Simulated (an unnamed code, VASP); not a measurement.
# ZrO2: VASP beside the unnamed code

```
Zr O
1.0
     3.60103    0.00000    0.00000
     0.00000    3.60103    0.00000
     0.00000    0.00000    5.01807
Zr O
2 4
Direct
  0.00000 0.00000 0.00000
  0.50000 0.50000 0.50000
  0.00000 0.50000 0.28963
  0.00000 0.50000 0.78963
  0.50000 0.00000 0.71037
  0.50000 0.00000 0.21037
```

Change from the starting cell: uniaxial_z strain -4.0%.

Alike in both runs: task single point; functional r2SCAN; k mesh 8 × 8 × 6; non-collinear spin, spin-orbit coupling.

```csv
,VASP,unnamed code
version,VASP 6.6.1,unnamed code
potentials or method,"VASP PAW PBE potentials, release 64 (Zr_sv, O)","plane waves, PAW"
plane-wave cutoff (eV),660,500
occupations,"gaussian, width 0.01 eV",fixed
valence electrons in the cell,48,48
```

The unnamed code gave:

```
pressure (GPa)                                                : 7.1
traceless stress, the component that is largest in VASP (GPa) : 7.89
rms of the force components (eV/Å)                            : 0.000
```

Estimate VASP's values.

pressure (GPa): 7.2; traceless stress, the component that is largest in VASP (GPa): 7.84; rms of the force components (eV/Å): 0.008.

VASP's potentials were made for PBE, not for r2SCAN. Atom by atom the forces differ by 0.008 eV/Å (rms over components).

Cost of the runs:

|  | VASP | unnamed code |
| --- | --- | --- |
| wall time | not given | 22 s |
| run on | 4 cores (one MPI rank each) | 2 threads |
| processor | Intel Xeon 6975P-C (Granite Rapids) | AMD EPYC 7R13 (Zen 3) |
| GPUs | none | 1 NVIDIA H100 GPU |
| launch command | `mpirun -np 4 vasp_ncl > vasp.out` | not recorded |

Each run was timed once on a host shared with other jobs, which can slow it. A time includes anything else that the run computed. The unnamed code was a development build. These times show the scale of the cost.
